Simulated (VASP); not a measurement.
Runs of VASP 6.6.1 on MgSe. The structure is that of space group Fm-3m (No. 225), or close to it. The cells are those of the table. 

| level | cell | k mesh | cutoff (eV) | smearing | gap on the mesh (eV) | pressure (GPa) |
| --- | --- | --- | --- | --- | --- | --- |
| PBE | a = 3.870, b = 3.870, c = 3.947 Å, angles 59.3, 59.3, 58.7°, 2 atoms | 4 × 4 × 4 | 600 | gaussian 0.01 eV | 1.51 | 1.6 |
| PBE | a = 3.870 Å, angles 60.0°, 2 atoms | 4 × 4 × 4 | 600 | gaussian 0.01 eV | 1.75 | 1.5 |
| PBE | a = 3.870, b = 3.841, c = 3.841 Å, angles 60.5, 59.8, 59.8°, 2 atoms | 4 × 4 × 4 | 600 | gaussian 0.01 eV | (b) | 2.6 |
| PBE | a = 3.870, b = 3.841, c = 3.841 Å, angles 60.5, 59.8, 59.8°, 2 atoms | 8 × 8 × 8 | 600 | fermi-dirac 0.02 eV | 1.74 | 2.2 |
| PBE | a = 3.792 Å, angles 60.0°, 2 atoms | 4 × 4 × 4 | 600 | gaussian 0.01 eV | 1.85 | 6.1 |
| PBE | a = 3.883 Å, angles 59.8°, 2 atoms | 4 × 4 × 4 | 600 | gaussian 0.01 eV | 1.72 | 1.2 |
| PBE | a = 3.870 Å, angles 60.0°, 2 atoms | 8 × 8 × 8 | 600 | fermi-dirac 0.02 eV | (a) | 1.1 |
| r2SCAN | a = 3.792 Å, angles 60.0°, 2 atoms | 8 × 8 × 8 | 660 | gaussian 0.01 eV | 2.55 | 4.2 |
| PBE | a = 3.792 Å, angles 60.0°, 2 atoms | 8 × 8 × 8 | 600 | fermi-dirac 0.02 eV | 1.88 | 5.6 |
| r2SCAN | a = 3.870 Å, angles 60.0°, 2 atoms | 8 × 8 × 8 | 660 | gaussian 0.01 eV | 2.44 | -0.3 |

Alike in all rows: task single point; potentials or basis VASP PAW PBE potentials, release 64 (Mg, Se); no spin polarisation.

Question: Fill in the values left out.

Answer: (a) 1.78; (b) 1.70.

Caveats: some runs use coarse meshes; the PAW data sets were made with another functional, which shifts forces and pressure a little (some runs).

A k mesh can miss the band edges, and the runs leave out spin-orbit coupling on Se.

Wall-clock times with 2 atoms in the input: PBE single point (8 runs), 5.5 to 13 s each; r2SCAN single point (2 runs), 35 to 43 s each. They ran on one MPI rank of Intel Xeon Platinum 8559C (Emerald Rapids). Launch command: `mpirun -np 1 vasp_std > vasp.out`. Each time covers all that its run computed. The hosts were shared with other jobs, which can slow a run.
